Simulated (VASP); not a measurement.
Wanted: the native input for a VASP 6.6.1 run.

- Task: single point
- Functional: LDA
- Potentials or basis: VASP PAW LDA potentials, release 64 (Si, O)
- Cutoff: 600 eV
- k mesh: 6 × 6 × 8
- Occupations: gaussian, width 0.02 eV
- Spin: no spin polarisation
- Dipole correction: no
- Further INCAR settings: ALGO = Normal; EDIFF = 1e-06; NBANDS = 25

The structure of SiO2 lies in POSCAR:

```
SiO2
1.0
    4.1549667428      0.0000000000      0.0000000000
    0.0000000000      4.1549667428      0.0000000000
    0.0000000000      0.0000000000      2.6613555789
Si O
2 4
Direct
    0.0000000000      0.0000000000      0.0000000000
    0.5000000000      0.5000000000      0.5000000000
    0.3055701908      0.3055701908      0.0000000000
    0.6944298092      0.6944298092      0.0000000000
    0.1944298092      0.8055701908      0.5000000000
    0.8055701908      0.1944298092      0.5000000000
```

One way to write it, as run:

INCAR

```
SYSTEM = SiO2
  ALGO = Normal
  EDIFF = 1E-6
  ENCUT = 600
  GGA_COMPAT = .False.
  ISIF = 2
  ISMEAR = 0
  LASPH = .True.
  LCHARG = .False.
  LREAL = .False.
  LWAVE = .False.
  NBANDS = 25
  NELM = 120
  PREC = Accurate
  SIGMA = 0.02
```

KPOINTS

```
k-points
0
Gamma
  6 6 8
  0 0 0
```

Potentials or basis: VASP PAW LDA potentials, release 64 (Si, O).

Launch:

```console
$ cat potpaw_LDA.64/Si/POTCAR potpaw_LDA.64/O/POTCAR > POTCAR
$ mpirun -np 1 vasp_std > vasp.out
```

Results of the run:

The pressure is 0.6 GPa, the largest force is 0.034 eV/Å and the band gap on the k mesh is 5.82 eV.

It took 40 s on 1 thread of Intel(R) Xeon(R) Processor (Emerald Rapids) (shared host), peak memory 0.18 GiB.
